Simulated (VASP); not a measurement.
# BaS (Fm-3m) in VASP: a series of runs, part 2 of 2

VASP 6.6.1. Earlier steps stand in the parts before.

## Step 4: Single point, PBE-based screened hybrid with 50 % exact exchange

POSCAR reads:

```
BaS
1.0
    0.0000000000      3.2119099263      3.2119099263
    3.2119099263      0.0000000000      3.2119099263
    3.2119099263      3.2119099263      0.0000000000
Ba S
1 1
Direct
    0.0000000000      0.0000000000      0.0000000000
    0.5000000000      0.5000000000      0.5000000000
```

INCAR.step1 reads:

```
SYSTEM = BaS
  ALGO = Normal
  EDIFF = 1E-5
  ENCUT = 520
  GGA = PE
  ISIF = 2
  ISMEAR = 0
  LASPH = .TRUE.
  LREAL = .FALSE.
  LWAVE = .TRUE.
  NBANDS = 15
  NELM = 60
  PREC = Accurate
  SIGMA = 0.01
```

INCAR.step2 reads:

```
SYSTEM = BaS
  AEXX = 0.5
  ALGO = Normal
  EDIFF = 1E-6
  ENCUT = 520
  GGA = PE
  HFSCREEN = 0.3
  ISIF = 2
  ISMEAR = 0
  ISTART = 1
  LASPH = .TRUE.
  LCHARG = .TRUE.
  LELF = .TRUE.
  LHFCALC = .TRUE.
  LREAL = .FALSE.
  LVHAR = .TRUE.
  LWAVE = .FALSE.
  NBANDS = 15
  NELM = 60
  PREC = Accurate
  PRECFOCK = Normal
  SIGMA = 0.01
```

KPOINTS reads:

```
k-points
0
G
  4 4 4
  0 0 0
```

Potentials or basis: VASP PAW PBE potentials, release 64 (Ba_sv, S).

Started as:

```bash
$ cat potpaw_PBE.64/Ba_sv/POTCAR potpaw_PBE.64/S/POTCAR > POTCAR
$ cp INCAR.step1 INCAR
$ mpirun -np 1 vasp_std > vasp.out
$ cp INCAR.step2 INCAR
$ mpirun -np 1 vasp_std > vasp.out
```

OUTCAR:

```text
SYSTEM = BaS
   AEXX = 0.5
   EDIFF = 1E-6
   ENCUT = 520
   GGA = PE
   HFSCREEN = 0.3
   ISIF = 2
   ISMEAR = 0
   ISTART = 1
   LASPH = .TRUE.
   LHFCALC = .TRUE.
   LREAL = .FALSE.
   NELM = 60
   PREC = Accurate
   PRECFOCK = Normal

 ion  position               nearest neighbor table
   1  0.000  0.000  0.000-   2 3.21   2 3.21   2 3.21   2 3.21   2 3.21   2 3.21
   2  0.500  0.500  0.500-   1 3.21   1 3.21   1 3.21   1 3.21   1 3.21   1 3.21

  LATTYP: Found a face centered cubic cell.
 ALAT       =     6.4238198526

  Lattice vectors:

 A1 = (   0.0000000000,   3.2119099263,   3.2119099263)
 A2 = (   3.2119099263,   0.0000000000,   3.2119099263)
 A3 = (   3.2119099263,   3.2119099263,   0.0000000000)

Analysis of symmetry for initial positions (statically):
=====================================================================
 Subroutine PRICEL returns:
 Original cell was already a primitive cell.

 Routine SETGRP: Setting up the symmetry group for a
 face centered cubic supercell.

 Subroutine GETGRP returns: Found 48 space group operations
 (whereof 48 operations were pure point group operations)
 out of a pool of 48 trial point group operations.

The static configuration has the point symmetry O_h .

Analysis of symmetry for dynamics (positions and initial velocities):
=====================================================================
 Subroutine PRICEL returns:
 Original cell was already a primitive cell.

 Routine SETGRP: Setting up the symmetry group for a
 face centered cubic supercell.

 Subroutine GETGRP returns: Found 48 space group operations
 (whereof 48 operations were pure point group operations)
 out of a pool of 48 trial point group operations.

The dynamic configuration has the point symmetry O_h .

 Subroutine INISYM returns: Found 48 space group operations
 (whereof 48 operations are pure point group operations),
[... 114 lines left out ...]
   ENCUTFOCK=  -1.0 apply spherical cutoff to Coloumb kernel
   IVDW    =     0    specifies the selected vdW correction
   LEPSILON=     F    determine dielectric tensor
   LRPA    =     F    only Hartree local field effects (RPA)
 non-spin polarized calculation
 Gauss-broadening in eV      SIGMA  =   0.01
  energy-cutoff  :      520.00
  volume of cell :       66.27
 maximum number of plane-waves:      1812
 NGX is ok and might be reduce to    36

 number of electron      16.0000002 magnetization

 Free energy of the ion-electron system (eV)
  ---------------------------------------------------
  ext. energy  EPLUGINS =         0.00000000
  ---------------------------------------------------
  free energy    TOTEN  =       -12.50504361 eV

  energy without entropy =      -12.50504361  energy(sigma->0) =      -12.50504361

 E-fermi :   0.3330     XC(G=0):  -6.0233

 val. band max:        0.2604295366   @ k =   0.0000   0.0000   0.0000
 cond. band min:       3.8503342501   @ k =   0.5000   0.5000   0.0000
 fundamental gap:      3.5899047135
 Fermi energy:         0.3330063337

 k-point     1 :       0.0000    0.0000    0.0000
  band No.  band energies     occupation
      1     -29.1293      2.00000
      2     -12.1381      2.00000
      3     -12.1381      2.00000
      4     -12.1380      2.00000
      5     -12.0651      2.00000
      6       0.2604      2.00000
      7       0.2604      2.00000
      8       0.2604      2.00000
      9       5.3839      0.00000
     10       5.8012      0.00000
     11       5.8012      0.00000
     12       5.8012      0.00000
     13       6.7732      0.00000
     14       6.7732      0.00000
[... 113 lines left out ...]
      2     -12.9998      2.00000
      3     -12.5040      2.00000
      4     -12.5040      2.00000
      5     -11.0571      2.00000
      6      -0.9398      2.00000
      7      -0.2788      2.00000
      8      -0.2788      2.00000
      9       6.1841      0.00000
     10       6.1841      0.00000
     11       8.4581      0.00000
     12       8.9835      0.00000
     13       9.8555      0.00000
     14      11.9116      0.00000
     15      12.8644      0.00000

------------------------ aborting loop because EDIFF is reached ----------------------------------------

  FORCE on cell =-STRESS in cart. coord.  units (eV):
  Direction    XX          YY          ZZ          XY          YZ          ZX
  --------------------------------------------------------------------------------------
  -------------------------------------------------------------------------------------
  Total       -0.0671661     -0.0671661     -0.0671661     -0.0000000      0.0000000     -0.0000000
  in kB       -1.6238293     -1.6238293     -1.6238293     -0.0000000      0.0000000     -0.0000000
  external PRESSURE =      -1.6238293 kB  Pullay stress =       0.0000000 kB

 VOLUME and BASIS-vectors are now :
 -----------------------------------------------------------------------------
  energy-cutoff  :      520.00
  volume of cell :       66.27
      direct lattice vectors                 reciprocal lattice vectors
     0.000000000  3.211909926  3.211909926    -0.155670617  0.155670617  0.155670617
     3.211909926  0.000000000  3.211909926     0.155670617 -0.155670617  0.155670617
     3.211909926  3.211909926  0.000000000     0.155670617  0.155670617 -0.155670617

 POSITION                                       TOTAL-FORCE (eV/Angst)
 -----------------------------------------------------------------------------------
      0.00000      0.00000      0.00000         0.000000      0.000000      0.000000
      3.21191      3.21191      3.21191        -0.000000      0.000000     -0.000000
 -----------------------------------------------------------------------------------
    total drift:                                0.000003      0.000006      0.000006

  FREE ENERGIE OF THE ION-ELECTRON SYSTEM (eV)
  ---------------------------------------------------
  free  energy   TOTEN  =       -12.5050436144 eV

  energy  without entropy=      -12.5050436144  energy(sigma->0) =      -12.50504361
```

OUTCAR.step1:

```text
SYSTEM = BaS
   EDIFF = 1E-5
   ENCUT = 520
   GGA = PE
   ISIF = 2
   ISMEAR = 0
[... 348 lines left out ...]
      0.00000      0.00000      0.00000        -0.000000      0.000000     -0.000000
      3.21191      3.21191      3.21191         0.000000      0.000000      0.000000
 -----------------------------------------------------------------------------------
    total drift:                                0.000000      0.000000      0.000000

  FREE ENERGIE OF THE ION-ELECTRON SYSTEM (eV)
  ---------------------------------------------------
  free  energy   TOTEN  =       -10.1873426918 eV

  energy  without entropy=      -10.1873426918  energy(sigma->0) =      -10.18734269
```

OSZICAR.step1:

```text
N       E                     dE             d eps       ncg     rms          rms(c)
DAV:   1     0.847468045239E+02    0.84747E+02   -0.69635E+03   240   0.939E+02
DAV:   2    -0.549762948995E+01   -0.90244E+02   -0.81101E+02   332   0.162E+02
DAV:   3    -0.105759658110E+02   -0.50783E+01   -0.50402E+01   318   0.422E+01
DAV:   4    -0.106748720505E+02   -0.98906E-01   -0.98883E-01   320   0.624E+00
DAV:   5    -0.106774739481E+02   -0.26019E-02   -0.26019E-02   304   0.839E-01    0.471E+00
DAV:   6    -0.101692687165E+02    0.50821E+00   -0.70494E-01   282   0.494E+00    0.320E+00
DAV:   7    -0.101716299572E+02   -0.23612E-02   -0.19480E-01   297   0.242E+00    0.213E+00
DAV:   8    -0.101846180133E+02   -0.12988E-01   -0.21732E-02   268   0.104E+00    0.252E-01
DAV:   9    -0.101863695257E+02   -0.17515E-02   -0.35415E-03   317   0.456E-01    0.164E-01
DAV:  10    -0.101872096425E+02   -0.84012E-03   -0.84625E-04   268   0.191E-01    0.497E-02
DAV:  11    -0.101873394181E+02   -0.12978E-03   -0.17333E-04   289   0.802E-02    0.128E-02
DAV:  12    -0.101873426918E+02   -0.32737E-05   -0.77815E-06   254   0.194E-02
   1 F= -.10187343E+02 E0= -.10187343E+02  d E =-.127923E-20
```

Wall time 13 min (1 thread of Oxide Virtual Turin-like, shared host); peak memory 0.28 GiB.

What came out:

```yaml
Free_energy: -12.5050 eV
Pressure: -0.2 GPa
Band_gap_on_the_k_mesh: 3.59 eV (least direct gap 3.76 eV)
```

Levels at points of the mesh, in eV from the valence-band top:
```csv
k point,band 5,band 6,band 7,band 8,band 9,band 10,band 11,band 12
"(0.00, 0.00, 0.00)",-12.33,0.00,0.00,0.00,5.12,5.54,5.54,5.54
"(0.50, 0.00, 0.00)",-10.59,-2.06,-1.14,-1.14,7.18,7.34,8.26,8.26
"(0.50, 0.50, 0.00)",-12.21,-0.62,-0.17,-0.17,3.59,7.79,7.83,9.53
```

Caveat: the k points lie up to 0.42 Å⁻¹ apart; the PAW data sets were made with another functional, which shifts forces and pressure a little; spin-orbit coupling is left out, which moves the levels of the heavy elements.

## Step 5: Single point, PBE-based screened hybrid with 15 % exact exchange

POSCAR is that of step 4.

INCAR.step1 reads:

```
  PREC = Accurate
  ENCUT = 520
  EDIFF = 1E-5
  ISMEAR = 0
  SIGMA = 0.01
  LREAL = False
  LASPH = True
  NELM = 100
  ALGO = Normal
  ISIF = 2
  LWAVE = True
  LCHARG = False
  NBANDS = 15
  GGA = PE
```

INCAR.step2 reads:

```
  PREC = Accurate
  ENCUT = 520
  EDIFF = 1E-6
  ISMEAR = 0
  SIGMA = 0.01
  LREAL = False
  LASPH = True
  NELM = 100
  ALGO = Normal
  ISIF = 2
  LWAVE = False
  LCHARG = False
  GGA = PE
  LHFCALC = True
  AEXX = 0.15
  HFSCREEN = 0.3
  PRECFOCK = Normal
  NBANDS = 15
  ISTART = 1
```

KPOINTS reads:

```
regular mesh
0
Gamma
  4 4 4
```

Potentials or basis: VASP PAW PBE potentials, release 64 (Ba_sv, S).

Started as:

```bash
$ cat potpaw_PBE.64/Ba_sv/POTCAR potpaw_PBE.64/S/POTCAR > POTCAR
$ cp INCAR.step1 INCAR
$ mpirun -np 1 vasp_std > vasp.out
$ cp INCAR.step2 INCAR
$ mpirun -np 1 vasp_std > vasp.out
```

OUTCAR:

```text
PREC = Accurate
   ENCUT = 520
   EDIFF = 1E-6
   ISMEAR = 0
   LREAL = False
   LASPH = True
   NELM = 100
   ISIF = 2
   GGA = PE
   LHFCALC = True
   AEXX = 0.15
   HFSCREEN = 0.3
   PRECFOCK = Normal
   ISTART = 1

 ion  position               nearest neighbor table
   1  0.000  0.000  0.000-   2 3.21   2 3.21   2 3.21   2 3.21   2 3.21   2 3.21
   2  0.500  0.500  0.500-   1 3.21   1 3.21   1 3.21   1 3.21   1 3.21   1 3.21

  LATTYP: Found a face centered cubic cell.
 ALAT       =     6.4238198526

  Lattice vectors:

 A1 = (   0.0000000000,   3.2119099263,   3.2119099263)
 A2 = (   3.2119099263,   0.0000000000,   3.2119099263)
 A3 = (   3.2119099263,   3.2119099263,   0.0000000000)

Analysis of symmetry for initial positions (statically):
=====================================================================
 Subroutine PRICEL returns:
 Original cell was already a primitive cell.

 Routine SETGRP: Setting up the symmetry group for a
 face centered cubic supercell.

 Subroutine GETGRP returns: Found 48 space group operations
 (whereof 48 operations were pure point group operations)
 out of a pool of 48 trial point group operations.

The static configuration has the point symmetry O_h .

Analysis of symmetry for dynamics (positions and initial velocities):
=====================================================================
 Subroutine PRICEL returns:
 Original cell was already a primitive cell.

 Routine SETGRP: Setting up the symmetry group for a
 face centered cubic supercell.

 Subroutine GETGRP returns: Found 48 space group operations
 (whereof 48 operations were pure point group operations)
 out of a pool of 48 trial point group operations.

The dynamic configuration has the point symmetry O_h .

 Subroutine INISYM returns: Found 48 space group operations
 (whereof 48 operations are pure point group operations),
 and found     1 'primitive' translations

[... 112 lines left out ...]
   ENCUTFOCK=  -1.0 apply spherical cutoff to Coloumb kernel
   IVDW    =     0    specifies the selected vdW correction
   LEPSILON=     F    determine dielectric tensor
   LRPA    =     F    only Hartree local field effects (RPA)
 non-spin polarized calculation
 Gauss-broadening in eV      SIGMA  =   0.01
  energy-cutoff  :      520.00
  volume of cell :       66.27
 maximum number of plane-waves:      1812
 NGX is ok and might be reduce to    36

 number of electron      16.0000002 magnetization

 Free energy of the ion-electron system (eV)
  ---------------------------------------------------
  ext. energy  EPLUGINS =         0.00000000
  ---------------------------------------------------
  free energy    TOTEN  =       -10.86133380 eV

  energy without entropy =      -10.86133380  energy(sigma->0) =      -10.86133380

 E-fermi :   1.2014     XC(G=0):  -7.7926

 val. band max:        1.0528413379   @ k =   0.0000   0.0000   0.0000
 cond. band min:       3.6047179704   @ k =   0.5000   0.5000   0.0000
 fundamental gap:      2.5518766325
 Fermi energy:         1.2014266581

 k-point     1 :       0.0000    0.0000    0.0000
  band No.  band energies     occupation
      1     -26.0796      2.00000
      2     -10.5182      2.00000
      3     -10.5182      2.00000
      4     -10.5182      2.00000
      5      -9.8867      2.00000
      6       1.0528      2.00000
      7       1.0528      2.00000
      8       1.0528      2.00000
      9       5.0315      0.00000
     10       5.4029      0.00000
     11       5.4029      0.00000
     12       5.4029      0.00000
     13       6.3280      0.00000
     14       6.3280      0.00000
[... 113 lines left out ...]
      2     -11.0978      2.00000
      3     -10.8524      2.00000
      4     -10.8524      2.00000
      5      -9.1920      2.00000
      6      -0.0758      2.00000
      7       0.5379      2.00000
      8       0.5379      2.00000
      9       5.8038      0.00000
     10       5.8038      0.00000
     11       7.8373      0.00000
     12       8.4172      0.00000
     13       9.1110      0.00000
     14      11.1006      0.00000
     15      12.1796      0.00000

------------------------ aborting loop because EDIFF is reached ----------------------------------------

  FORCE on cell =-STRESS in cart. coord.  units (eV):
  Direction    XX          YY          ZZ          XY          YZ          ZX
  --------------------------------------------------------------------------------------
  -------------------------------------------------------------------------------------
  Total        0.1741150      0.1741150      0.1741150      0.0000000     -0.0000000      0.0000000
  in kB        4.2094634      4.2094634      4.2094634      0.0000000     -0.0000000      0.0000000
  external PRESSURE =       4.2094634 kB  Pullay stress =       0.0000000 kB

 VOLUME and BASIS-vectors are now :
 -----------------------------------------------------------------------------
  energy-cutoff  :      520.00
  volume of cell :       66.27
      direct lattice vectors                 reciprocal lattice vectors
     0.000000000  3.211909926  3.211909926    -0.155670617  0.155670617  0.155670617
     3.211909926  0.000000000  3.211909926     0.155670617 -0.155670617  0.155670617
     3.211909926  3.211909926  0.000000000     0.155670617  0.155670617 -0.155670617

 POSITION                                       TOTAL-FORCE (eV/Angst)
 -----------------------------------------------------------------------------------
      0.00000      0.00000      0.00000         0.000000     -0.000000      0.000000
      3.21191      3.21191      3.21191        -0.000000      0.000000     -0.000000
 -----------------------------------------------------------------------------------
    total drift:                               -0.000000     -0.000001     -0.000001

  FREE ENERGIE OF THE ION-ELECTRON SYSTEM (eV)
  ---------------------------------------------------
  free  energy   TOTEN  =       -10.8613338017 eV

  energy  without entropy=      -10.8613338017  energy(sigma->0) =      -10.86133380
```

OSZICAR.step1:

```text
N       E                     dE             d eps       ncg     rms          rms(c)
DAV:   1     0.847468045239E+02    0.84747E+02   -0.69635E+03   240   0.939E+02
DAV:   2    -0.549762948995E+01   -0.90244E+02   -0.81101E+02   332   0.162E+02
DAV:   3    -0.105759658110E+02   -0.50783E+01   -0.50402E+01   318   0.422E+01
DAV:   4    -0.106748720505E+02   -0.98906E-01   -0.98883E-01   320   0.624E+00
DAV:   5    -0.106774739481E+02   -0.26019E-02   -0.26019E-02   304   0.839E-01    0.471E+00
DAV:   6    -0.101692687165E+02    0.50821E+00   -0.70494E-01   282   0.494E+00    0.320E+00
DAV:   7    -0.101716299572E+02   -0.23612E-02   -0.19480E-01   297   0.242E+00    0.213E+00
DAV:   8    -0.101846180133E+02   -0.12988E-01   -0.21732E-02   268   0.104E+00    0.252E-01
DAV:   9    -0.101863695257E+02   -0.17515E-02   -0.35415E-03   317   0.456E-01    0.164E-01
DAV:  10    -0.101872096425E+02   -0.84012E-03   -0.84625E-04   268   0.191E-01    0.497E-02
DAV:  11    -0.101873394181E+02   -0.12978E-03   -0.17333E-04   289   0.802E-02    0.128E-02
DAV:  12    -0.101873426918E+02   -0.32737E-05   -0.77815E-06   254   0.194E-02
   1 F= -.10187343E+02 E0= -.10187343E+02  d E =-.127923E-20
```

It took 6.3 min on 1 thread of Oxide Virtual Turin-like, shared host; peak memory 0.28 GiB.

What came out:

```yaml
Free_energy: -10.8613 eV
Pressure: 0.4 GPa
Band_gap_on_the_k_mesh: 2.55 eV (least direct gap 2.71 eV)
```

Levels at points of the mesh, in eV from the valence-band top:
| k point | band 6 | band 7 | band 8 | band 9 | band 10 | band 11 |
| --- | --- | --- | --- | --- | --- | --- |
| (0.00, 0.00, 0.00) | 0.00 | 0.00 | 0.00 | 3.98 | 4.35 | 4.35 |
| (0.50, 0.00, 0.00) | -1.95 | -1.08 | -1.08 | 6.03 | 6.08 | 6.83 |
| (0.50, 0.50, 0.00) | -0.57 | -0.15 | -0.15 | 2.55 | 6.44 | 6.48 |

Caveat: the k points lie up to 0.42 Å⁻¹ apart; the PAW data sets were made with another functional, which shifts forces and pressure a little; spin-orbit coupling is left out, which moves the levels of the heavy elements. A k mesh can miss the band edges.

## Step 6: Overview

| level | k mesh | grid for exact exchange (PRECFOCK) | share of exact exchange | screening parameter | gap on the mesh (eV) | pressure (GPa) |
| --- | --- | --- | --- | --- | --- | --- |
| PBEsol | 6 × 6 × 6 | - | - | - | 2.01 | -1.2 |
| PBEsol | 6 × 6 × 6, shifted | - | - | - | 2.29 | -1.2 |
| PBE-based screened hybrid with 50 % exact exchange | 4 × 4 × 4 | Normal | 0.5 | 0.3 1/Å | 3.59 | -0.2 |
| PBE-based screened hybrid with 15 % exact exchange | 4 × 4 × 4 | Normal | 0.15 | 0.3 1/Å | 2.55 | 0.4 |

Alike in all rows: task single point; potentials or basis VASP PAW PBE potentials, release 64 (Ba_sv, S); no spin polarisation; cell as given; cutoff (eV) 520; smearing gaussian 0.01 eV.

Caveats: some runs use coarse meshes; the PAW data sets were made with another functional, which shifts forces and pressure a little; spin-orbit coupling is left out, which moves the levels of the heavy elements; a shifted mesh leaves out Γ, where band edges can lie (at least some runs).

Total energies depend on the potentials used, so only differences within one code and one set of settings carry meaning.
